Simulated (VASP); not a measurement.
Set up this calculation in VASP 6.6.1, as the native input.

```yaml
Task: single point
Functional: BLYP
Dispersion: D4
Potentials_or_basis: VASP PAW PBE potentials, release 64 (Nb_sv, C)
Cutoff: 600 eV
k_mesh: 10 × 10 × 10
Occupations: fermi-dirac, width 0.05 eV
Spin: no spin polarisation
Dipole_correction: no
Further_INCAR_settings: ALGO = Normal; EDIFF = 1e-06; NBANDS = 16
```

The structure of NbC lies in POSCAR:

```
NbC
1.0
    0.0000000000      2.2435078966      2.2435078966
    2.2435078966      0.0000000000      2.2435078966
    2.2435078966      2.2435078966      0.0000000000
Nb C
1 1
Direct
    0.0000000000      0.0000000000      0.0000000000
    0.5000000000      0.5000000000      0.5000000000
```

The input as run:

INCAR

```
AGGAC = 1.0
AGGAX = 1.0
ALDAC = 0.0
ALDAX = 1.0
ALGO = Normal
EDIFF = 1E-6
ENCUT = 600
GGA = B5
GGA_COMPAT = False
ISIF = 2
ISMEAR = -1
IVDW = 13
LASPH = True
LCHARG = True
LELF = True
LREAL = False
LVHAR = True
LWAVE = False
NBANDS = 16
NELM = 120
PREC = Accurate
SIGMA = 0.05
VDW_A1 = 0.44488865
VDW_A2 = 4.0933009
VDW_S6 = 1.0
VDW_S8 = 2.34076671
```

KPOINTS

```
k-points
0
Gamma
  10 10 10
```

Potentials or basis: VASP PAW PBE potentials, release 64 (Nb_sv, C).

Run with:

```sh
$ cat potpaw_PBE.64/Nb_sv/POTCAR potpaw_PBE.64/C/POTCAR > POTCAR
$ mpirun -np 1 vasp_std > vasp.out
```

Results of the run:

- Pressure: 0.0 GPa
- Band gap on the k mesh: zero (an odd number of electrons rules out a gap without spin polarisation)
- Dispersion energy per atom: -0.629 eV

Caveat: the PAW data sets were made with another functional, which shifts forces and pressure a little.

Wall time 31 s on 1 thread of Intel(R) Xeon(R) Platinum 8375C CPU @ 2.90GHz (Ice Lake), on a shared host, peak memory 0.17 GiB.
